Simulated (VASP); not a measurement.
# Pb (Im-3m) in VASP: single point with LDA

Aim: the single point of Pb with LDA.

Program: VASP 6.6.1. These are calculated values, not measurements. Logs are shortened: lines on timing, memory, paths and dates and some standing lists are left out, and cuts for length are marked.

## 1. The cell of the first run

The structure is cubic, space group Im-3m (No. 229). The conventional cell has a = 4.059 Å, b = 4.059 Å, c = 4.059 Å, α = 90.00°, β = 90.00°, γ = 90.00°. Pb (site symmetry m-3m) has 14 Pb at 3.52 to 4.06 Å within 4.6 Å.

This isn't the form of Pb at room conditions, which is fcc.

## 2. Single point, LDA

The input, INCAR:

```
SYSTEM = Pb
ALGO = Normal
EDIFF = 1E-6
ENCUT = 500
GGA = CA
GGA_COMPAT = .False.
ISIF = 2
ISMEAR = -1
LASPH = .True.
LCHARG = .False.
LREAL = .False.
LWAVE = .False.
NBANDS = 13
NELM = 120
PREC = Accurate
SIGMA = 0.041
```

The input, KPOINTS:

```
k-points
0
Gamma
  12 12 12
  0 0 0
```

The input, POSCAR:

```
Pb
1.0
   -2.0296390000      2.0296390000      2.0296390000
    2.0296390000     -2.0296390000      2.0296390000
    2.0296390000      2.0296390000     -2.0296390000
Pb
1
Direct
    0.0000000000      0.0000000000      0.0000000000
```

Potentials or basis: VASP PAW LDA potentials, release 64 (Pb_d).

Started as:

```
> cat potpaw_LDA.64/Pb_d/POTCAR > POTCAR
> mpirun -np 1 vasp_std > vasp.out
```

OUTCAR:

```text
SYSTEM = Pb
   EDIFF = 1E-6
   ENCUT = 500
   GGA = CA
   ISIF = 2
   ISMEAR = -1
   LASPH = .True.
   LREAL = .False.
   NELM = 120
   PREC = Accurate

 ion  position               nearest neighbor table
   1  0.000  0.000  0.000-

  LATTYP: Found a body centered cubic cell.
 ALAT       =     4.0592780000

  Lattice vectors:

 A1 = (  -2.0296390000,   2.0296390000,   2.0296390000)
 A2 = (   2.0296390000,  -2.0296390000,   2.0296390000)
 A3 = (   2.0296390000,   2.0296390000,  -2.0296390000)

Analysis of symmetry for initial positions (statically):
=====================================================================
 Subroutine PRICEL returns:
 Original cell was already a primitive cell.

 Routine SETGRP: Setting up the symmetry group for a
 body centered cubic supercell.

 Subroutine GETGRP returns: Found 48 space group operations
 (whereof 48 operations were pure point group operations)
 out of a pool of 48 trial point group operations.

The static configuration has the point symmetry O_h .

Analysis of symmetry for dynamics (positions and initial velocities):
=====================================================================
 Subroutine PRICEL returns:
 Original cell was already a primitive cell.

 Routine SETGRP: Setting up the symmetry group for a
 body centered cubic supercell.

 Subroutine GETGRP returns: Found 48 space group operations
 (whereof 48 operations were pure point group operations)
 out of a pool of 48 trial point group operations.

The dynamic configuration has the point symmetry O_h .

 Subroutine INISYM returns: Found 48 space group operations
 (whereof 48 operations are pure point group operations),
 and found     1 'primitive' translations

----------------------------------------------------------------------------------------

                                     Primitive cell

  volume of cell :      33.4439

  direct lattice vectors                    reciprocal lattice vectors
    -2.029639000  2.029639000  2.029639000     0.000000000  0.246349228  0.246349228
     2.029639000 -2.029639000  2.029639000     0.246349228  0.000000000  0.246349228
     2.029639000  2.029639000 -2.029639000     0.246349228  0.246349228  0.000000000

  length of vectors
     3.515437869  3.515437869  3.515437869     0.348390419  0.348390419  0.348390419

  position of ions in fractional coordinates (direct lattice)
     0.000000000  0.000000000  0.000000000

  ion indices of the primitive-cell ions
   primitive index   ion index
                 1           1

----------------------------------------------------------------------------------------

 KPOINTS: k-points

Automatic generation of k-mesh.
 Grid dimensions read from file:
 generate k-points for:   12   12   12

 Generating k-lattice:

  Cartesian coordinates                     Fractional coordinates (reciprocal lattice)
     0.000000000  0.020529102  0.020529102     0.083333333  0.000000000  0.000000000
     0.020529102  0.000000000  0.020529102     0.000000000  0.083333333  0.000000000
     0.020529102  0.020529102  0.000000000     0.000000000  0.000000000  0.083333333

  Length of vectors
     0.029032535  0.029032535  0.029032535

  Shift w.r.t. Gamma in fractional coordinates (k-lattice)
     0.000000000  0.000000000  0.000000000

 Subroutine IBZKPT returns following result:
 ===========================================

 Found     72 irreducible k-points:

 Following reciprocal coordinates:
            Coordinates               Weight
  0.000000  0.000000  0.000000      1.000000
  0.083333  0.000000  0.000000     12.000000
  0.166667  0.000000  0.000000     12.000000
  0.250000  0.000000  0.000000     12.000000
  0.333333  0.000000  0.000000     12.000000
  0.416667  0.000000  0.000000     12.000000
[... 16 lines left out ...]
  0.333333  0.083333  0.083333     24.000000
  0.416667  0.083333  0.083333     12.000000
 [... further k-points ...]
   k-points           NKPTS =     72   k-points in BZ     NKDIM =     72   number of bands    NBANDS=     13
   number of dos      NEDOS =    301   number of ions     NIONS =      1
   total plane-waves  NPLWV =  21952
   dimension x,y,z NGX =    28 NGY =   28 NGZ =   28
   dimension x,y,z NGXF=    56 NGYF=   56 NGZF=   56
   ions per type =               1
   NGX,Y,Z   is equivalent  to a cutoff of  13.24, 13.24, 13.24 a.u.
   NGXF,Y,Z  is equivalent  to a cutoff of  26.48, 26.48, 26.48 a.u.
 SYSTEM =  Pb
   PREC   = accura    normal or accurate (medium, high low for compatibility)
   ISTART =      0    job   : 0-new  1-cont  2-samecut
   ICHARG =      2    charge: 1-file 2-atom 10-const
   ISPIN  =      1    spin polarized calculation?
   LNONCOLLINEAR =      F non collinear calculations
   LSORBIT =      F    spin-orbit coupling
   LASPH  =      T    aspherical Exc in radial PAW
   ENCUT  =  500.0 eV  36.75 Ry    6.06 a.u.   6.41  6.41  6.41*2*pi/ulx,y,z
   NELM   =    120;   NELMIN=  2; NELMDL= -5     # of ELM steps
   EDIFF  = 0.1E-05   stopping-criterion for ELM
   LREAL  =      F    real-space projection
   EDIFFG = 0.1E-04   stopping-criterion for IOM
   NSW    =      0    number of steps for IOM
   IBRION =     -1    ionic relax: 0-MD 1-quasi-New 2-CG
   NFREE  =      0    steps in history (QN), initial steepest desc. (CG)
   ISIF   =      2    stress and relaxation
   ISYM   =      2    0-nonsym 1-usesym 2-fastsym
   POTIM  = 0.5000    time-step for ionic-motion
   TEBEG  =    0.0;   TEEND  =   0.0 temperature during run
   PSTRESS=    0.0 pullay stress
   NELECT =      14.0000    total number of electrons
   NUPDOWN=      -1.0000    fix difference up-down
   EMIN   =  10.00;   EMAX   =-10.00  energy-range for DOS
   EFERMI =   0.00;   METHOD = LEGACY
   ISMEAR =    -1;   SIGMA  =   0.04  broadening in eV -4-tet -1-fermi 0-gaus
   EFERMI_NEDOS =   21; number of points for ismear=-14 and -15
   IALGO  =     38    algorithm
   IMIX   =      4    mixing-type and parameters
     AMIX     =   0.40;   BMIX     =  1.00
     AMIX_MAG =   1.60;   BMIX_MAG =  1.00
  volume/ion in A,a.u.               =      33.44       225.69
  Fermi-wavevector in a.u.,A,eV,Ry     =   1.224650  2.314253 20.405583  1.499768
  Thomas-Fermi vector in A             =   2.359717
   LORBIT       =      0    0 simple, 1 ext, 2 COOP (PROOUT), +10 PAW based schemes
   GGA     = CA    functional components
   LHFCALC =     F    Hartree Fock is set to
   AEXX    =    0.0000 exact exchange contribution
   IVDW    =     0    specifies the selected vdW correction
   LEPSILON=     F    determine dielectric tensor
   LRPA    =     F    only Hartree local field effects (RPA)
 non-spin polarized calculation
  energy-cutoff  :      500.00
  volume of cell :       33.44
 maximum number of plane-waves:       887
 NGX is ok and might be reduce to    28

 number of electron      14.0000000 magnetization

 Free energy of the ion-electron system (eV)
  ---------------------------------------------------
  ext. energy  EPLUGINS =         0.00000000
  ---------------------------------------------------
  free energy    TOTEN  =        -4.13246703 eV

  energy without entropy =       -4.12689851  energy(sigma->0) =       -4.12968277

 E-fermi :   5.8808     XC(G=0):  -9.9979

 val. band max:        5.8713106480   @ k =  -0.2500   0.3333   0.1667
 cond. band min:       5.9708952984   @ k =  -0.4167   0.4167   0.4167
 fundamental gap:      0.0995846504
 Fermi energy:         5.8808493393

 k-point     1 :       0.0000    0.0000    0.0000
  band No.  band energies     occupation
      1     -11.0391      2.00000
      2     -11.0391      2.00000
      3     -11.0391      2.00000
      4     -10.8543      2.00000
      5     -10.8543      2.00000
      6      -5.1887      2.00000
      7      12.6864      0.00000
      8      12.6864      0.00000
      9      12.6864      0.00000
     10      16.5081      0.00000
     11      16.9565      0.00000
     12      16.9565      0.00000
     13      16.9565      0.00000

 k-point     2 :       0.0833    0.0000    0.0000
  band No.  band energies     occupation
      1     -11.0433      2.00000
      2     -11.0334      2.00000
      3     -11.0200      2.00000
      4     -10.8589      2.00000
      5     -10.8547      2.00000
      6      -5.0619      2.00000
      7      11.4077      0.00000
      8      12.2865      0.00000
      9      12.5459      0.00000
     10      15.9729      0.00000
     11      16.5039      0.00000
     12      16.7959      0.00000
     13      17.4318      0.00000

 k-point     3 :       0.1667    0.0000    0.0000
  band No.  band energies     occupation
      1     -11.0547      2.00000
      2     -11.0204      2.00000
      3     -10.9673      2.00000
      4     -10.8701      2.00000
      5     -10.8560      2.00000
      6      -4.6829      2.00000
      7       9.1358      0.00000
      8      11.4109      0.00000
      9      12.1559      0.00000
     10      14.8572      0.00000
     11      15.8250      0.00000
     12      16.7845      0.00000
     13      18.4065      0.00000
[... 305 lines left out ...]
 k-point    23 :       0.3333    0.0833    0.0833
  band No.  band energies     occupation
      1     -11.0813      2.00000
      2     -11.0098      2.00000
      3     -10.8687      2.00000
      4     -10.8606      2.00000
      5     -10.7882      2.00000
      6      -2.2038      2.00000
      7       3.3153      2.00000
      8       7.7882      0.00000
      9       9.3522      0.00000
     10      15.2532      0.00000
     11      16.4841      0.00000
     12      19.1024      0.00000
     13      20.1231      0.00000

 k-point    24 :       0.4167    0.0833    0.0833
  band No.  band energies     occupation
      1     -11.0846      2.00000
      2     -11.0097      2.00000
      3     -10.8646      2.00000
      4     -10.8606      2.00000
      5     -10.7759      2.00000
      6      -1.7862      2.00000
      7       2.6766      2.00000
      8       7.5883      0.00000
      9       9.2378      0.00000
     10      15.1495      0.00000
     11      16.4187      0.00000
     12      19.5430      0.00000
     13      20.4082      0.00000

 [... further k-points ...]

------------------------ aborting loop because EDIFF is reached ----------------------------------------

  FORCE on cell =-STRESS in cart. coord.  units (eV):
  Direction    XX          YY          ZZ          XY          YZ          ZX
  --------------------------------------------------------------------------------------
  -------------------------------------------------------------------------------------
  Total       -1.0614919     -1.0614919     -1.0614919     -0.0000000     -0.0000000     -0.0000000
  in kB      -50.8523318    -50.8523318    -50.8523318     -0.0000000     -0.0000000     -0.0000000
  external PRESSURE =     -50.8523318 kB  Pullay stress =       0.0000000 kB

 VOLUME and BASIS-vectors are now :
 -----------------------------------------------------------------------------
  energy-cutoff  :      500.00
  volume of cell :       33.44
      direct lattice vectors                 reciprocal lattice vectors
    -2.029639000  2.029639000  2.029639000     0.000000000  0.246349228  0.246349228
     2.029639000 -2.029639000  2.029639000     0.246349228  0.000000000  0.246349228
     2.029639000  2.029639000 -2.029639000     0.246349228  0.246349228  0.000000000

 POSITION                                       TOTAL-FORCE (eV/Angst)
 -----------------------------------------------------------------------------------
      0.00000      0.00000      0.00000        -0.000000      0.000000     -0.000000
 -----------------------------------------------------------------------------------
    total drift:                               -0.000000     -0.000000     -0.000000

  FREE ENERGIE OF THE ION-ELECTRON SYSTEM (eV)
  ---------------------------------------------------
  free  energy   TOTEN  =        -4.1324670275 eV

  energy  without entropy=       -4.1268985081  energy(sigma->0) =       -4.12968277
```

Wall time 19 s (1 thread of Intel Xeon 8481C, shared host); peak memory 0.16 GiB.

Results:

```yaml
Free_energy: -4.1325 eV
Pressure: -5.1 GPa
Band_gap_on_the_k_mesh: zero (bands 7 and 8 overlap by 8.53 eV)
```

Caveat: the cell stands under tension; spin-orbit coupling is left out, which moves the levels of the heavy elements.

The gap in the log of VASP goes by the Fermi energy; the results here count the filled bands.